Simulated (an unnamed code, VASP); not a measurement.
**One calculation of K3Cu3Au2, two programs**

Contents of INCAR:

```
ALGO = Normal
EDIFF = 1E-6
ENCUT = 520
GGA = PE
ISIF = 2
ISMEAR = -1
LASPH = True
LCHARG = True
LELF = True
LREAL = False
LVHAR = True
LWAVE = False
NBANDS = 51
NELM = 60
PREC = Accurate
SIGMA = 0.1
```

KPOINTS

```
k-points
0
Gamma
  7 7 7
```

POSCAR

```
K3Cu3Au2
1.0
    2.8448090000      4.9273480000      0.0000000000
   -2.8448090000      4.9273480000      0.0000000000
    0.0000000000     -3.2848990000      6.6080430000
Au Cu K
2 3 3
Direct
    0.7434000000      0.7434000000      0.2302000000
    0.2566000000      0.2566000000      0.7698000000
    0.5000000000      0.5000000000      0.0000000000
    0.0000000000      0.5000000000      0.0000000000
    0.5000000000      0.0000000000      0.0000000000
    0.5000000000      0.5000000000      0.5000000000
    0.0925000000      0.0925000000      0.2775000000
    0.9075000000      0.9075000000      0.7225000000
```

Input for the unnamed code:

```yaml
crystal:
  lattice:
    - [2.844809, 4.927348, 0.0]
    - [-2.844809, 4.927348, 0.0]
    - [0.0, -3.284899, 6.608043]
  atoms:
    - { symbol: Au, position: [0.7434, 0.7434, 0.2302] }
    - { symbol: Au, position: [0.2566, 0.2566, 0.7698] }
    - { symbol: Cu, position: [0.5, 0.5, 0.0] }
    - { symbol: Cu, position: [0.0, 0.5, 0.0] }
    - { symbol: Cu, position: [0.5, 0.0, 0.0] }
    - { symbol: K, position: [0.5, 0.5, 0.5] }
    - { symbol: K, position: [0.0925, 0.0925, 0.2775] }
    - { symbol: K, position: [0.9075, 0.9075, 0.7225] }
  symmetry: { tolerance: 0.0003 }
kpoints:
  mp_grid: { grid: [7, 7, 7], shift: [0, 0, 0] }
  band_path:
    path:
      - [0.0, 0.0, 0.0]
      - [0.0, 0.0, 0.5]
      - [0.29214754, -0.29214754, 0.5]
      - [0.29214754, -0.41570493, 0.20785246]
      - [0.5, 0.0, 0.0]
      - [0.0, 0.0, 0.0]
      - [0.35392623, -0.35392623, 0.0]
      - [0.29214754, -0.35392623, 0.35392623]
      - [0.0, -0.5, 0.5]
      - [0.0, 0.0, 0.0]
    npoints: 6
magnetization:
  spin_polarized: false
scf:
  occupations: { method: fermi_dirac }
  lower_state_search: "off"
  max_iter: 200
hamiltonian:
  pseudopotentials: { kind: paw }
  xc: pbe
basis:
  ecutwfc: 420
  fft_grid_basis: typed
output:
  forces: true
  stress: true
  eigenvalues: true
  bader: true
  populations: true
  elf: true
  write_potential: true
  volumetric_format: npy
  dos:
    e_range: [-12, 8]
    de: 0.05
    projected: { site_lists: { Au: [Au], Cu: [Cu], K: [K] } }
checkpoint:
  read: saved_state
```

Alike in both runs: task single point; functional PBE; k mesh 7 × 7 × 7; no spin polarisation.

|  | VASP | unnamed code |
| --- | --- | --- |
| version | VASP 6.6.1 | unnamed code |
| potentials or method | VASP PAW PBE potentials, release 64 (Au, Cu, K_sv) | PAW plane waves |
| plane-wave cutoff (eV) | 520 | 420 |
| occupations | fermi-dirac, width 0.1 eV | fermi-dirac |
| valence electrons in the cell | 82 | 122 |

```tsv
	VASP	unnamed code	unnamed code less VASP
pressure (GPa)	14.1	14.0	-0.08
traceless stress, the component that is largest in VASP (GPa)	5.51	5.52	+0.017
rms of the force components (eV/Å)	1.748	1.745	-0.0030
```

Atom by atom the forces differ by 0.003 eV/Å (rms over components). VASP's potentials hold 82 valence electrons a cell and the unnamed code's 122, so a difference there can come from the potentials and not from the codes. The unnamed code's warnings: structure snapped to symmetry.

Spin-orbit coupling is off throughout.
